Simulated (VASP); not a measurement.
# CoSi (P4/nmm) in VASP: a series of runs

The runs below take CoSi through single point, with PBE.

Program: VASP 6.6.1. These are calculated values, not measurements. Logs are shortened: lines on timing, memory, paths and dates and some standing lists are left out, and cuts for length are marked.

### Step 1. The cell of the first run

Symmetry: P4/nmm, No. 129, tetragonal system. Conventional cell: a = 3.645 Å, b = 3.645 Å, c = 3.279 Å, α = 90.00°, β = 90.00°, γ = 90.00°. Within 3.1 Å of Co (site symmetry 4mm) lie 8 Si at 2.33 to 2.58 Å and 4 Co at 2.60 Å. Si (site symmetry -4m2) has 8 Co at 2.33 to 2.58 Å and 4 Si at 2.58 Å within 3.1 Å.

The cell was built from a structure type or drawn by symmetry, and may not be a known phase.

### Step 2. Single point, PBE

Input file INCAR:

```
PREC = Accurate
ENCUT = 600
EDIFF = 1E-6
ISMEAR = 0
SIGMA = 0.1
LREAL = F
LASPH = T
NELM = 120
ALGO = Normal
ISIF = 2
LWAVE = F
LCHARG = F
GGA = PE
NBANDS = 21
GGA_COMPAT = F
```

Input file KPOINTS:

```
regular mesh
0
Gamma
  12 12 14
```

Input file POSCAR:

```
CoSi
1.0
    3.6447074343      0.0000000000      0.0000000000
    0.0000000000      3.6447074343      0.0000000000
    0.0000000000      0.0000000000      3.2788286403
Co Si
2 2
Direct
    0.5000000000      0.0000000000      0.9447248414
    0.0000000000      0.5000000000      0.0552751586
    0.0000000000      0.0000000000      0.5000000000
    0.5000000000      0.5000000000      0.5000000000
```

Potentials or basis: VASP PAW PBE potentials, release 64 (Co, Si).

Run with:

```sh
$ cat potpaw_PBE.64/Co/POTCAR potpaw_PBE.64/Si/POTCAR > POTCAR
$ mpirun -np 1 vasp_std > vasp.out
```

OUTCAR:

```text
PREC = Accurate
   ENCUT = 600
   EDIFF = 1E-6
   ISMEAR = 0
   LREAL = F
   LASPH = T
   NELM = 120
   ISIF = 2
   GGA = PE

 ion  position               nearest neighbor table
   1  0.500  0.000  0.945-   3 2.33   4 2.33   4 2.33   3 2.33   4 2.58   3 2.58   3 2.58   4 2.58
                             2 2.60   2 2.60   2 2.60   2 2.60
   2  0.000  0.500  0.055-   3 2.33   4 2.33   3 2.33   4 2.33   3 2.58   3 2.58   4 2.58   4 2.58
                             1 2.60   1 2.60   1 2.60   1 2.60
   3  0.000  0.000  0.500-   1 2.33   2 2.33   2 2.33   1 2.33   2 2.58   2 2.58   1 2.58   1 2.58
                             4 2.58   4 2.58   4 2.58   4 2.58
   4  0.500  0.500  0.500-   1 2.33   2 2.33   1 2.33   2 2.33   2 2.58   1 2.58   2 2.58   1 2.58
                             3 2.58   3 2.58   3 2.58   3 2.58

  LATTYP: Found a simple tetragonal cell.
 ALAT       =     3.6447074343
 C/A-ratio  =     0.8996136725

  Lattice vectors:

 A1 = (   3.6447074343,   0.0000000000,   0.0000000000)
 A2 = (   0.0000000000,   3.6447074343,   0.0000000000)
 A3 = (   0.0000000000,   0.0000000000,   3.2788286403)

Analysis of symmetry for initial positions (statically):
=====================================================================
 Subroutine PRICEL returns:
 Original cell was already a primitive cell.

 Routine SETGRP: Setting up the symmetry group for a
 simple tetragonal supercell.

 Subroutine GETGRP returns: Found 16 space group operations
 (whereof  8 operations were pure point group operations)
 out of a pool of 16 trial point group operations.

The static configuration has the point symmetry D_2d.
 The point group associated with its full space group is D_4h.

Analysis of symmetry for dynamics (positions and initial velocities):
=====================================================================
 Subroutine PRICEL returns:
 Original cell was already a primitive cell.

 Routine SETGRP: Setting up the symmetry group for a
 simple tetragonal supercell.

 Subroutine GETGRP returns: Found 16 space group operations
 (whereof  8 operations were pure point group operations)
 out of a pool of 16 trial point group operations.

The dynamic configuration has the point symmetry D_2d.
 The point group associated with its full space group is D_4h.

 Subroutine INISYM returns: Found 16 space group operations
 (whereof  8 operations are pure point group operations),
 and found     1 'primitive' translations

----------------------------------------------------------------------------------------

                                     Primitive cell

  volume of cell :      43.5556

  direct lattice vectors                    reciprocal lattice vectors
     3.644707434  0.000000000  0.000000000     0.274370445  0.000000000  0.000000000
     0.000000000  3.644707434  0.000000000     0.000000000  0.274370445  0.000000000
     0.000000000  0.000000000  3.278828640     0.000000000  0.000000000  0.304986966

  length of vectors
     3.644707434  3.644707434  3.278828640     0.274370445  0.274370445  0.304986966

  position of ions in fractional coordinates (direct lattice)
     0.500000000  0.000000000  0.944724841
     0.000000000  0.500000000  0.055275159
     0.000000000  0.000000000  0.500000000
     0.500000000  0.500000000  0.500000000

  ion indices of the primitive-cell ions
   primitive index   ion index
                 1           1
                 2           2
                 3           3
                 4           4

----------------------------------------------------------------------------------------

 KPOINTS: regular mesh

Automatic generation of k-mesh.
 Grid dimensions read from file:
 generate k-points for:   12   12   14

 Generating k-lattice:

  Cartesian coordinates                     Fractional coordinates (reciprocal lattice)
     0.022864204  0.000000000  0.000000000     0.083333333  0.000000000  0.000000000
     0.000000000  0.022864204  0.000000000     0.000000000  0.083333333  0.000000000
     0.000000000  0.000000000  0.021784783     0.000000000  0.000000000  0.071428571

  Length of vectors
     0.022864204  0.022864204  0.021784783

  Shift w.r.t. Gamma in fractional coordinates (k-lattice)
     0.000000000  0.000000000  0.000000000

 Subroutine IBZKPT returns following result:
 ===========================================

 Found    224 irreducible k-points:

 Following reciprocal coordinates:
            Coordinates               Weight
  0.000000  0.000000  0.000000      1.000000
  0.083333  0.000000  0.000000      4.000000
  0.166667  0.000000  0.000000      4.000000
  0.250000  0.000000  0.000000      4.000000
  0.333333  0.000000  0.000000      4.000000
  0.416667  0.000000  0.000000      4.000000
[... 16 lines left out ...]
  0.333333  0.333333  0.000000      4.000000
  0.416667  0.333333  0.000000      8.000000
 [... further k-points ...]
   k-points           NKPTS =    224   k-points in BZ     NKDIM =    224   number of bands    NBANDS=     21
   number of dos      NEDOS =    301   number of ions     NIONS =      4
   total plane-waves  NPLWV =  25200
   dimension x,y,z NGX =    30 NGY =   30 NGZ =   28
   dimension x,y,z NGXF=    60 NGYF=   60 NGZF=   56
   ions per type =               2   2
   NGX,Y,Z   is equivalent  to a cutoff of  13.68, 13.68, 14.20 a.u.
   NGXF,Y,Z  is equivalent  to a cutoff of  27.37, 27.37, 28.39 a.u.
 SYSTEM =  unknown system
   PREC   = accura    normal or accurate (medium, high low for compatibility)
   ISTART =      0    job   : 0-new  1-cont  2-samecut
   ICHARG =      2    charge: 1-file 2-atom 10-const
   ISPIN  =      1    spin polarized calculation?
   LNONCOLLINEAR =      F non collinear calculations
   LSORBIT =      F    spin-orbit coupling
   LASPH  =      T    aspherical Exc in radial PAW
   ENCUT  =  600.0 eV  44.10 Ry    6.64 a.u.   7.28  7.28  6.55*2*pi/ulx,y,z
   NELM   =    120;   NELMIN=  2; NELMDL= -5     # of ELM steps
   EDIFF  = 0.1E-05   stopping-criterion for ELM
   LREAL  =      F    real-space projection
   EDIFFG = 0.1E-04   stopping-criterion for IOM
   NSW    =      0    number of steps for IOM
   IBRION =     -1    ionic relax: 0-MD 1-quasi-New 2-CG
   NFREE  =      0    steps in history (QN), initial steepest desc. (CG)
   ISIF   =      2    stress and relaxation
   ISYM   =      2    0-nonsym 1-usesym 2-fastsym
   POTIM  = 0.5000    time-step for ionic-motion
   TEBEG  =    0.0;   TEEND  =   0.0 temperature during run
   PSTRESS=    0.0 pullay stress
   NELECT =      26.0000    total number of electrons
   NUPDOWN=      -1.0000    fix difference up-down
   EMIN   =  10.00;   EMAX   =-10.00  energy-range for DOS
   EFERMI =   0.00;   METHOD = LEGACY
   ISMEAR =     0;   SIGMA  =   0.10  broadening in eV -4-tet -1-fermi 0-gaus
   EFERMI_NEDOS =   21; number of points for ismear=-14 and -15
   IALGO  =     38    algorithm
   IMIX   =      4    mixing-type and parameters
     AMIX     =   0.40;   BMIX     =  1.00
     AMIX_MAG =   1.60;   BMIX_MAG =  1.00
  volume/ion in A,a.u.               =      10.89        73.48
  Fermi-wavevector in a.u.,A,eV,Ry     =   1.378430  2.604854 25.851997  1.900068
  Thomas-Fermi vector in A             =   2.503492
   LORBIT       =      0    0 simple, 1 ext, 2 COOP (PROOUT), +10 PAW based schemes
   GGA     = PE    functional components
   LHFCALC =     F    Hartree Fock is set to
   AEXX    =    0.0000 exact exchange contribution
   IVDW    =     0    specifies the selected vdW correction
   LEPSILON=     F    determine dielectric tensor
   LRPA    =     F    only Hartree local field effects (RPA)
 non-spin polarized calculation
 Gauss-broadening in eV      SIGMA  =   0.10
  energy-cutoff  :      600.00
  volume of cell :       43.56
 maximum number of plane-waves:      1468
 NGX is ok and might be reduce to    30
   NGX = 15   NGY = 15   NGZ = 13

 number of electron      26.0000009 magnetization

 Free energy of the ion-electron system (eV)
  ---------------------------------------------------
  ext. energy  EPLUGINS =         0.00000000
  ---------------------------------------------------
  free energy    TOTEN  =       -26.58217725 eV

  energy without entropy =      -26.57083248  energy(sigma->0) =      -26.57650486

 E-fermi :  12.4120     XC(G=0): -12.8644

 val. band max:       12.4057416223   @ k =   0.3333   0.3333   0.0714
 cond. band min:      12.4159239034   @ k =   0.3333   0.2500   0.0000
 fundamental gap:      0.0101822811
 Fermi energy:        12.4120111887

 k-point     1 :       0.0000    0.0000    0.0000
  band No.  band energies     occupation
      1      -1.6303      2.00000
      2       5.8618      2.00000
      3       8.2427      2.00000
      4       8.2427      2.00000
      5       8.6016      2.00000
      6       8.7625      2.00000
[... 13 lines left out ...]
     20      18.5539      0.00000
     21      20.4848      0.00000

 k-point     2 :       0.0833    0.0000    0.0000
  band No.  band energies     occupation
      1      -1.5525      2.00000
      2       5.6565      2.00000
      3       7.8171      2.00000
      4       8.2764      2.00000
      5       8.6246      2.00000
      6       9.0506      2.00000
[... 13 lines left out ...]
     20      18.4266      0.00000
     21      21.3692      0.00000

 k-point     3 :       0.1667    0.0000    0.0000
  band No.  band energies     occupation
      1      -1.3200      2.00000
      2       4.9932      2.00000
      3       7.5705      2.00000
      4       8.3726      2.00000
      5       8.6799      2.00000
      6       9.0487      2.00000
[... 13 lines left out ...]
     20      18.3906      0.00000
     21      22.5352      0.00000

 k-point     4 :       0.2500    0.0000    0.0000
  band No.  band energies     occupation
      1      -0.9355      2.00000
      2       4.0275      2.00000
      3       7.6626      2.00000
      4       8.5169      2.00000
      5       8.7284      2.00000
      6       9.0477      2.00000
[... 13 lines left out ...]
     20      18.3813      0.00000
     21      21.5142      0.00000

 k-point     5 :       0.3333    0.0000    0.0000
  band No.  band energies     occupation
      1      -0.4038      2.00000
      2       2.9874      2.00000
      3       7.9232      2.00000
      4       8.6840      2.00000
      5       8.7244      2.00000
      6       9.0426      2.00000
[... 13 lines left out ...]
     20      19.1413      0.00000
     21      20.9140      0.00000

 k-point     6 :       0.4167    0.0000    0.0000
  band No.  band energies     occupation
      1       0.2680      2.00000
      2       1.9847      2.00000
      3       8.2290      2.00000
      4       8.6468      2.00000
      5       8.8404      2.00000
      6       9.0188      2.00000
[... 13 lines left out ...]
     20      19.3548      0.00000
     21      21.9180      0.00000

 k-point     7 :       0.5000    0.0000    0.0000
  band No.  band energies     occupation
      1       1.0695      2.00000
      2       1.0695      2.00000
      3       8.4847      2.00000
      4       8.4847      2.00000
      5       8.9556      2.00000
      6       8.9556      2.00000
[... 13 lines left out ...]
     20      18.9617      0.00000
     21      23.8648      0.00000
[... 291 lines left out ...]
      1       0.2727      2.00000
      2       3.5385      2.00000
      3       5.3890      2.00000
      4       7.7496      2.00000
      5       8.9972      2.00000
      6       9.0576      2.00000
[... 13 lines left out ...]
     20      20.0794      0.00000
     21      20.5579      0.00000

 k-point    21 :       0.4167    0.2500    0.0000
  band No.  band energies     occupation
      1       0.9334      2.00000
      2       2.6075      2.00000
      3       5.8570      2.00000
      4       7.1166      2.00000
      5       8.9135      2.00000
      6       8.9471      2.00000
[... 13 lines left out ...]
     20      19.7199      0.00000
     21      20.7418      0.00000

 k-point    22 :       0.5000    0.2500    0.0000
  band No.  band energies     occupation
      1       1.7191      2.00000
      2       1.7191      2.00000
      3       6.4607      2.00000
      4       6.4607      2.00000
      5       8.8969      2.00000
      6       8.8969      2.00000
[... 13 lines left out ...]
     20      19.5297      0.00000
     21      21.2947      0.00000

 k-point    23 :       0.3333    0.3333    0.0000
  band No.  band energies     occupation
      1       0.7895      2.00000
      2       3.6953      2.00000
      3       4.6401      2.00000
      4       7.0201      2.00000
      5       8.8947      2.00000
      6       8.9808      2.00000
[... 13 lines left out ...]
     20      20.6858      0.00000
     21      20.9734      0.00000

 k-point    24 :       0.4167    0.3333    0.0000
  band No.  band energies     occupation
      1       1.4402      2.00000
      2       3.0538      2.00000
      3       4.8715      2.00000
      4       6.2439      2.00000
      5       8.8337      2.00000
      6       8.8840      2.00000
[... 13 lines left out ...]
     20      20.7534      0.00000
     21      21.0168      0.00000

 [... further k-points ...]

------------------------ aborting loop because EDIFF is reached ----------------------------------------

  FORCE on cell =-STRESS in cart. coord.  units (eV):
  Direction    XX          YY          ZZ          XY          YZ          ZX
  --------------------------------------------------------------------------------------
  -------------------------------------------------------------------------------------
  Total       -0.0269563     -0.0269563     -0.0782161      0.0000000      0.0000000      0.0000000
  in kB       -0.9915794     -0.9915794     -2.8771516      0.0000000      0.0000000      0.0000000
  external PRESSURE =      -1.6201035 kB  Pullay stress =       0.0000000 kB

 VOLUME and BASIS-vectors are now :
 -----------------------------------------------------------------------------
  energy-cutoff  :      600.00
  volume of cell :       43.56
      direct lattice vectors                 reciprocal lattice vectors
     3.644707434  0.000000000  0.000000000     0.274370445  0.000000000  0.000000000
     0.000000000  3.644707434  0.000000000     0.000000000  0.274370445  0.000000000
     0.000000000  0.000000000  3.278828640     0.000000000  0.000000000  0.304986966

 POSITION                                       TOTAL-FORCE (eV/Angst)
 -----------------------------------------------------------------------------------
      1.82235      0.00000      3.09759        -0.000000      0.000000      0.014082
      0.00000      1.82235      0.18124         0.000000      0.000000     -0.014082
      0.00000      0.00000      1.63941         0.000000     -0.000000      0.000000
      1.82235      1.82235      1.63941         0.000000      0.000000      0.000000
 -----------------------------------------------------------------------------------
    total drift:                                0.000000     -0.000000     -0.000000

  FREE ENERGIE OF THE ION-ELECTRON SYSTEM (eV)
  ---------------------------------------------------
  free  energy   TOTEN  =       -26.5821772461 eV

  energy  without entropy=      -26.5708324774  energy(sigma->0) =      -26.57650486
```

It took 2.6 min on 1 thread of Intel Xeon Platinum 8488C (Sapphire Rapids), shared host; peak memory 0.34 GiB.

Results:

* Free energy: -26.5822 eV
* Pressure: -0.2 GPa
* Largest force: 0.014 eV/Å
* Band gap on the k mesh: zero (bands 13 and 14 overlap by 2.47 eV)

Forces on the atoms (eV/Å):
```
Co   0.000  0.000  0.014
Co   0.000  0.000 -0.014
Si   0.000  0.000  0.000
Si   0.000  0.000  0.000
```

Stress tensor (GPa, compression positive):
```
-0.10  0.00  0.00
 0.00 -0.10  0.00
 0.00  0.00 -0.29
```

Caveat: the run has no spin polarisation. Spin polarisation is off, so any magnetic state and its effect on volume and gap are missing.

### Step 3. Single point, PBE, collinear spin, ferromagnetic start

This run uses another cell than the first one, of 10.92 Å³/atom.

Input file INCAR:

```
PREC = Accurate ; ENCUT = 600
EDIFF = 1E-6 ; ISMEAR = 0
SIGMA = 0.1 ; LREAL = False
LASPH = True ; NELM = 200
ALGO = Normal ; ISIF = 2
LWAVE = False ; LCHARG = False
ISPIN = 2 ; MAGMOM = 3 3 0 0
LORBIT = 11 ; LMAXMIX = 4
GGA = PE ; NBANDS = 25
GGA_COMPAT = False
```

Input file KPOINTS:

```
regular mesh
0
Gamma
  6 6 6
```

Input file POSCAR:

```
CoSi
1.0
    3.6430842135      0.0000000000      0.0000000000
    0.0000000000      3.6430842135      0.0000000000
    0.0000000000      0.0000000000      3.2902463248
Co Si
2 2
Direct
    0.5000000000      0.0000000000      0.9412237986
    0.0000000000      0.5000000000      0.0587762014
    0.0000000000      0.0000000000      0.5000000000
    0.5000000000      0.5000000000      0.5000000000
```

Potentials or basis: VASP PAW PBE potentials, release 64 (Co, Si).

Run with:

```sh
$ cat potpaw_PBE.64/Co/POTCAR potpaw_PBE.64/Si/POTCAR > POTCAR
$ mpirun -np 1 vasp_std > vasp.out
```

Run time: 73 s. Hardware: 1 thread of Intel Xeon Platinum 8488C (Sapphire Rapids), shared host; peak memory 0.23 GiB.

Results (log left out):

| Property | Result |
| --- | --- |
| Free energy | -26.5806 eV |
| Pressure | 0.0 GPa |
| Largest force | 0.033 eV/Å |
| Band gap on the k mesh | zero (filled and empty bands overlap) |
| Net moment | 0.00 μB per cell |
| Valence electrons inside the program's atomic spheres | Co 8.59; Si 1.59 |

Forces in eV/Å, atoms in the order of the input:
```
Co   0.000  0.000  0.033
Co   0.000  0.000 -0.033
Si   0.000  0.000  0.000
Si   0.000  0.000  0.000
```

Stress tensor (GPa, compression positive):
```
 0.10  0.00  0.00
 0.00  0.10  0.00
 0.00  0.00 -0.23
```

Levels at points of the mesh, in eV from the Fermi level:
Spin up:
```csv
k point,band 9,band 10,band 11,band 12,band 13,band 14,band 15,band 16,band 17,band 18
"(0.00, 0.00, 0.00)",-2.59,-1.29,-1.29,-1.14,-0.90,-0.11,2.12,3.45,4.74,6.03
"(0.50, 0.00, 0.00)",-2.15,-2.15,-1.67,-1.67,1.06,1.06,2.70,2.70,3.31,3.31
"(0.50, 0.50, 0.00)",-1.74,-1.74,-1.38,-1.38,0.15,0.15,5.75,5.75,5.77,5.77
"(0.00, 0.00, 0.50)",-1.85,-1.38,-1.05,-0.21,0.43,1.22,2.26,2.26,2.60,2.60
"(0.50, 0.00, 0.50)",-1.66,-1.66,-1.58,-1.58,-0.91,-0.91,3.25,3.25,3.40,3.40
"(0.50, 0.50, 0.50)",-1.64,-1.64,-1.45,-1.45,-1.13,-1.13,1.10,1.10,2.01,2.01
```
Spin down:
| k point | band 10 | band 11 | band 12 | band 13 | band 14 | band 15 | band 16 | band 17 |
| --- | --- | --- | --- | --- | --- | --- | --- | --- |
| (0.00, 0.00, 0.00) | -1.29 | -1.29 | -1.14 | -0.90 | -0.11 | 2.12 | 3.45 | 4.74 |
| (0.50, 0.00, 0.00) | -2.15 | -1.67 | -1.67 | 1.06 | 1.06 | 2.70 | 2.70 | 3.31 |
| (0.50, 0.50, 0.00) | -1.74 | -1.38 | -1.38 | 0.15 | 0.15 | 5.75 | 5.75 | 5.77 |
| (0.00, 0.00, 0.50) | -1.38 | -1.05 | -0.21 | 0.43 | 1.22 | 2.26 | 2.26 | 2.61 |
| (0.50, 0.00, 0.50) | -1.66 | -1.58 | -1.58 | -0.91 | -0.91 | 3.25 | 3.25 | 3.40 |
| (0.50, 0.50, 0.50) | -1.64 | -1.45 | -1.45 | -1.13 | -1.13 | 1.10 | 1.10 | 2.01 |
